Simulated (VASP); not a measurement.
# Ti2Cl (P-3m1) in VASP: single point with PBE

Aim: the single point of Ti2Cl with PBE.

Program: VASP 6.6.1. These are calculated values, not measurements. Logs are shortened: lines on timing, memory, paths and dates and some standing lists are left out, and cuts for length are marked.

### Step 1. The cell of the first run

It takes space group P-3m1 (No. 164, trigonal). Conventional cell: a = 3.107 Å, b = 3.107 Å, c = 14.363 Å, α = 90.00°, β = 90.00°, γ = 120.00°. Ti (site symmetry 3m) has 3 Cl at 2.45 Å and 9 Ti at 2.84 to 3.11 Å within 3.2 Å. Within 3.7 Å of Ti (site symmetry 3m) lie 12 Ti at 2.84 to 3.11 Å. Within 3.2 Å of Cl (site symmetry 3m) lie 3 Ti at 2.45 Å and 6 Cl at 3.11 Å.

### Step 2. Single point, PBE

INCAR reads:

```
PREC = Accurate
ENCUT = 520
EDIFF = 1E-6
ISMEAR = 0
SIGMA = 0.1
LREAL = F
LASPH = T
NELM = 80
ALGO = Normal
ISIF = 2
LWAVE = F
LCHARG = F
GGA = PE
NBANDS = 40
```

KPOINTS reads:

```
Automatic mesh
0
Gamma
  12 12 4
```

POSCAR reads:

```
Ti2Cl
1.0
    3.1074538101      0.0000000000      0.0000000000
   -1.5537269050      2.6911339407      0.0000000000
    0.0000000000      0.0000000000     14.3631350656
Ti Cl
4 2
Direct
    0.0000000000      0.0000000000      0.7648922624
    0.0000000000      0.0000000000      0.2351077376
    0.3333333333      0.6666666667      0.0821011066
    0.6666666667      0.3333333333      0.9178988934
    0.3333333333      0.6666666667      0.6491304592
    0.6666666667      0.3333333333      0.3508695408
```

Potentials or basis: VASP PAW PBE potentials, release 64 (Ti_sv, Cl).

Started as:

```sh
$ cat potpaw_PBE.64/Ti_sv/POTCAR potpaw_PBE.64/Cl/POTCAR > POTCAR
$ mpirun -np 1 vasp_std > vasp.out
```

OUTCAR:

```text
PREC = Accurate
   ENCUT = 520
   EDIFF = 1E-6
   ISMEAR = 0
   LREAL = F
   LASPH = T
   NELM = 80
   ISIF = 2
   GGA = PE

 ion  position               nearest neighbor table
   1  0.000  0.000  0.765-   5 2.45   5 2.45   5 2.45   4 2.84   4 2.84   4 2.84
   2  0.000  0.000  0.235-   6 2.45   6 2.45   6 2.45   3 2.84   3 2.84   3 2.84
   3  0.333  0.667  0.082-   2 2.84   2 2.84   2 2.84
   4  0.667  0.333  0.918-   1 2.84   1 2.84   1 2.84
   5  0.333  0.667  0.649-   1 2.45   1 2.45   1 2.45
   6  0.667  0.333  0.351-   2 2.45   2 2.45   2 2.45

  LATTYP: Found a hexagonal cell.
 ALAT       =     3.1074538101
 C/A-ratio  =     4.6221556114

  Lattice vectors:

 A1 = (   3.1074538101,   0.0000000000,   0.0000000000)
 A2 = (  -1.5537269050,   2.6911339407,   0.0000000000)
 A3 = (   0.0000000000,   0.0000000000,  14.3631350656)

Analysis of symmetry for initial positions (statically):
=====================================================================
 Subroutine PRICEL returns:
 Original cell was already a primitive cell.

 Routine SETGRP: Setting up the symmetry group for a
 hexagonal supercell.

 Subroutine GETGRP returns: Found 12 space group operations
 (whereof 12 operations were pure point group operations)
 out of a pool of 24 trial point group operations.

The static configuration has the point symmetry D_3d.

Analysis of symmetry for dynamics (positions and initial velocities):
=====================================================================
 Subroutine PRICEL returns:
 Original cell was already a primitive cell.

 Routine SETGRP: Setting up the symmetry group for a
 hexagonal supercell.

 Subroutine GETGRP returns: Found 12 space group operations
 (whereof 12 operations were pure point group operations)
 out of a pool of 24 trial point group operations.

The dynamic configuration has the point symmetry D_3d.

 Subroutine INISYM returns: Found 12 space group operations
 (whereof 12 operations are pure point group operations),
 and found     1 'primitive' translations

----------------------------------------------------------------------------------------

                                     Primitive cell

  volume of cell :     120.1128

  direct lattice vectors                    reciprocal lattice vectors
     3.107453810  0.000000000  0.000000000     0.321806875  0.185795286  0.000000000
    -1.553726905  2.691133941  0.000000000     0.000000000  0.371590572  0.000000000
     0.000000000  0.000000000 14.363135066     0.000000000  0.000000000  0.069622683

  length of vectors
     3.107453810  3.107453810 14.363135066     0.371590572  0.371590572  0.069622683

  position of ions in fractional coordinates (direct lattice)
     0.000000000  0.000000000  0.764892262
     0.000000000  0.000000000  0.235107738
     0.333333333  0.666666667  0.082101107
     0.666666667  0.333333333  0.917898893
     0.333333333  0.666666667  0.649130459
     0.666666667  0.333333333  0.350869541

  ion indices of the primitive-cell ions
   primitive index   ion index
                 1           1
                 2           2
                 3           3
                 4           4
                 5           5
                 6           6

----------------------------------------------------------------------------------------

 KPOINTS: Automatic mesh

Automatic generation of k-mesh.
 Grid dimensions read from file:
 generate k-points for:   12   12    4

 Generating k-lattice:

  Cartesian coordinates                     Fractional coordinates (reciprocal lattice)
     0.026817240  0.015482940  0.000000000     0.083333333  0.000000000  0.000000000
     0.000000000  0.030965881  0.000000000     0.000000000  0.083333333  0.000000000
     0.000000000  0.000000000  0.017405671     0.000000000  0.000000000  0.250000000

  Length of vectors
     0.030965881  0.030965881  0.017405671

  Shift w.r.t. Gamma in fractional coordinates (k-lattice)
     0.000000000  0.000000000  0.000000000

 Subroutine IBZKPT returns following result:
 ===========================================

 Found     69 irreducible k-points:

 Following reciprocal coordinates:
            Coordinates               Weight
  0.000000  0.000000  0.000000      1.000000
  0.083333 -0.000000  0.000000      6.000000
  0.166667 -0.000000  0.000000      6.000000
  0.250000 -0.000000  0.000000      6.000000
  0.333333 -0.000000  0.000000      6.000000
  0.416667 -0.000000  0.000000      6.000000
[... 16 lines left out ...]
  0.166667 -0.000000  0.250000      6.000000
  0.000000  0.166667  0.250000      6.000000
 [... further k-points ...]
   k-points           NKPTS =     69   k-points in BZ     NKDIM =     69   number of bands    NBANDS=     40
   number of dos      NEDOS =    301   number of ions     NIONS =      6
   total plane-waves  NPLWV =  62208
   dimension x,y,z NGX =    24 NGY =   24 NGZ =  108
   dimension x,y,z NGXF=    48 NGYF=   48 NGZF=  216
   ions per type =               4   2
   NGX,Y,Z   is equivalent  to a cutoff of  12.84, 12.84, 12.50 a.u.
   NGXF,Y,Z  is equivalent  to a cutoff of  25.68, 25.68, 25.00 a.u.
 SYSTEM =  unknown system
   PREC   = accura    normal or accurate (medium, high low for compatibility)
   ISTART =      0    job   : 0-new  1-cont  2-samecut
   ICHARG =      2    charge: 1-file 2-atom 10-const
   ISPIN  =      1    spin polarized calculation?
   LNONCOLLINEAR =      F non collinear calculations
   LSORBIT =      F    spin-orbit coupling
   LASPH  =      T    aspherical Exc in radial PAW
   ENCUT  =  520.0 eV  38.22 Ry    6.18 a.u.   5.78  5.78 26.71*2*pi/ulx,y,z
   NELM   =     80;   NELMIN=  2; NELMDL= -5     # of ELM steps
   EDIFF  = 0.1E-05   stopping-criterion for ELM
   LREAL  =      F    real-space projection
   EDIFFG = 0.1E-04   stopping-criterion for IOM
   NSW    =      0    number of steps for IOM
   IBRION =     -1    ionic relax: 0-MD 1-quasi-New 2-CG
   NFREE  =      0    steps in history (QN), initial steepest desc. (CG)
   ISIF   =      2    stress and relaxation
   ISYM   =      2    0-nonsym 1-usesym 2-fastsym
   POTIM  = 0.5000    time-step for ionic-motion
   TEBEG  =    0.0;   TEEND  =   0.0 temperature during run
   PSTRESS=    0.0 pullay stress
   NELECT =      62.0000    total number of electrons
   NUPDOWN=      -1.0000    fix difference up-down
   EMIN   =  10.00;   EMAX   =-10.00  energy-range for DOS
   EFERMI =   0.00;   METHOD = LEGACY
   ISMEAR =     0;   SIGMA  =   0.10  broadening in eV -4-tet -1-fermi 0-gaus
   EFERMI_NEDOS =   21; number of points for ismear=-14 and -15
   IALGO  =     38    algorithm
   IMIX   =      4    mixing-type and parameters
     AMIX     =   0.40;   BMIX     =  1.00
     AMIX_MAG =   1.60;   BMIX_MAG =  1.00
  volume/ion in A,a.u.               =      20.02       135.09
  Fermi-wavevector in a.u.,A,eV,Ry     =   1.313235  2.481654 23.464405  1.724585
  Thomas-Fermi vector in A             =   2.443572
   LORBIT       =      0    0 simple, 1 ext, 2 COOP (PROOUT), +10 PAW based schemes
   GGA     = PE    functional components
   LHFCALC =     F    Hartree Fock is set to
   AEXX    =    0.0000 exact exchange contribution
   IVDW    =     0    specifies the selected vdW correction
   LEPSILON=     F    determine dielectric tensor
   LRPA    =     F    only Hartree local field effects (RPA)
 non-spin polarized calculation
 Gauss-broadening in eV      SIGMA  =   0.10
  energy-cutoff  :      520.00
  volume of cell :      120.11
 maximum number of plane-waves:      3264
   NGX = 11   NGY = 11   NGZ = 53

 number of electron      61.9999999 magnetization

 Free energy of the ion-electron system (eV)
  ---------------------------------------------------
  ext. energy  EPLUGINS =         0.00000000
  ---------------------------------------------------
  free energy    TOTEN  =       -39.25944385 eV

  energy without entropy =      -39.22931914  energy(sigma->0) =      -39.24438149

 E-fermi :   6.2097     XC(G=0): -10.0708

 val. band max:        6.1712401402   @ k =   0.2500   0.2500   0.0000
 cond. band min:       6.2219521180   @ k =   0.2500   0.2500   0.0000
 fundamental gap:      0.0507119778
 Fermi energy:         6.2097284475

 k-point     1 :       0.0000    0.0000    0.0000
  band No.  band energies     occupation
      1     -50.9822      2.00000
      2     -50.9818      2.00000
      3     -50.5952      2.00000
      4     -50.5479      2.00000
      5     -27.3741      2.00000
      6     -27.3503      2.00000
[... 32 lines left out ...]
     39       7.3611      0.00000
     40       7.8607      0.00000

 k-point     2 :       0.0833   -0.0000    0.0000
  band No.  band energies     occupation
      1     -50.9795      2.00000
      2     -50.9791      2.00000
      3     -50.5923      2.00000
      4     -50.5464      2.00000
      5     -27.3672      2.00000
      6     -27.3460      2.00000
[... 32 lines left out ...]
     39       7.4598      0.00000
     40       7.8693      0.00000

 k-point     3 :       0.1667   -0.0000    0.0000
  band No.  band energies     occupation
      1     -50.9720      2.00000
      2     -50.9717      2.00000
      3     -50.5844      2.00000
      4     -50.5427      2.00000
      5     -27.3486      2.00000
      6     -27.3346      2.00000
[... 32 lines left out ...]
     39       7.6033      0.00000
     40       7.8606      0.00000

 k-point     4 :       0.2500   -0.0000    0.0000
  band No.  band energies     occupation
      1     -50.9618      2.00000
      2     -50.9616      2.00000
      3     -50.5732      2.00000
      4     -50.5379      2.00000
      5     -27.3263      2.00000
      6     -27.3185      2.00000
[... 32 lines left out ...]
     39       7.8835      0.00000
     40       7.9197      0.00000
[... 772 lines left out ...]
     39       7.4594      0.00000
     40       7.8663      0.00000

 k-point    23 :       0.1667   -0.0000    0.2500
  band No.  band energies     occupation
      1     -50.9720      2.00000
      2     -50.9717      2.00000
      3     -50.5844      2.00000
      4     -50.5427      2.00000
      5     -27.3486      2.00000
      6     -27.3346      2.00000
[... 32 lines left out ...]
     39       7.5917      0.00000
     40       7.8996      0.00000

 k-point    24 :       0.0000    0.1667    0.2500
  band No.  band energies     occupation
      1     -50.9720      2.00000
      2     -50.9717      2.00000
      3     -50.5844      2.00000
      4     -50.5427      2.00000
      5     -27.3486      2.00000
      6     -27.3346      2.00000
[... 32 lines left out ...]
     39       7.5874      0.00000
     40       7.8417      0.00000

 [... further k-points ...]

------------------------ aborting loop because EDIFF is reached ----------------------------------------

  FORCE on cell =-STRESS in cart. coord.  units (eV):
  Direction    XX          YY          ZZ          XY          YZ          ZX
  --------------------------------------------------------------------------------------
  -------------------------------------------------------------------------------------
  Total       -0.0640349     -0.0640349     -0.0327879     -0.0000000      0.0000000     -0.0000000
  in kB       -0.8541578     -0.8541578     -0.4373554     -0.0000000      0.0000000     -0.0000000
  external PRESSURE =      -0.7152237 kB  Pullay stress =       0.0000000 kB

 VOLUME and BASIS-vectors are now :
 -----------------------------------------------------------------------------
  energy-cutoff  :      520.00
  volume of cell :      120.11
      direct lattice vectors                 reciprocal lattice vectors
     3.107453810  0.000000000  0.000000000     0.321806875  0.185795286  0.000000000
    -1.553726905  2.691133941  0.000000000     0.000000000  0.371590572  0.000000000
     0.000000000  0.000000000 14.363135066     0.000000000  0.000000000  0.069622683

 POSITION                                       TOTAL-FORCE (eV/Angst)
 -----------------------------------------------------------------------------------
      0.00000      0.00000     10.98625        -0.000000      0.000000      0.023793
      0.00000      0.00000      3.37688         0.000000     -0.000000     -0.023793
     -0.00000      1.79409      1.17923         0.000000      0.000000     -0.003361
      1.55373      0.89704     13.18391         0.000000     -0.000000      0.003361
     -0.00000      1.79409      9.32355         0.000000     -0.000000     -0.017034
      1.55373      0.89704      5.03959        -0.000000      0.000000      0.017034
 -----------------------------------------------------------------------------------
    total drift:                                0.000000     -0.000000      0.000000

  FREE ENERGIE OF THE ION-ELECTRON SYSTEM (eV)
  ---------------------------------------------------
  free  energy   TOTEN  =       -39.2594438455 eV

  energy  without entropy=      -39.2293191403  energy(sigma->0) =      -39.24438149
```

Wall time 9.4 min (1 thread of Intel Xeon 8259CL, shared host); peak memory 0.4 GiB.

Results:

| Quantity | Value |
| --- | --- |
| Free energy | -39.2594 eV |
| Pressure | -0.1 GPa |
| Largest force | 0.024 eV/Å |
| Band gap on the k mesh | zero (bands 31 and 32 overlap by 0.63 eV) |

Forces in eV/Å, atoms in the order of the input:
```
Ti   0.000  0.000  0.024
Ti   0.000  0.000 -0.024
Ti   0.000  0.000 -0.003
Ti   0.000  0.000  0.003
Cl   0.000  0.000 -0.017
Cl   0.000  0.000  0.017
```

Caveat: this functional lacks dispersion, which binds layers or chains, so the pressure and a relaxed spacing across them are unreliable.

The gap in the log of VASP goes by the Fermi energy; the results here count the filled bands.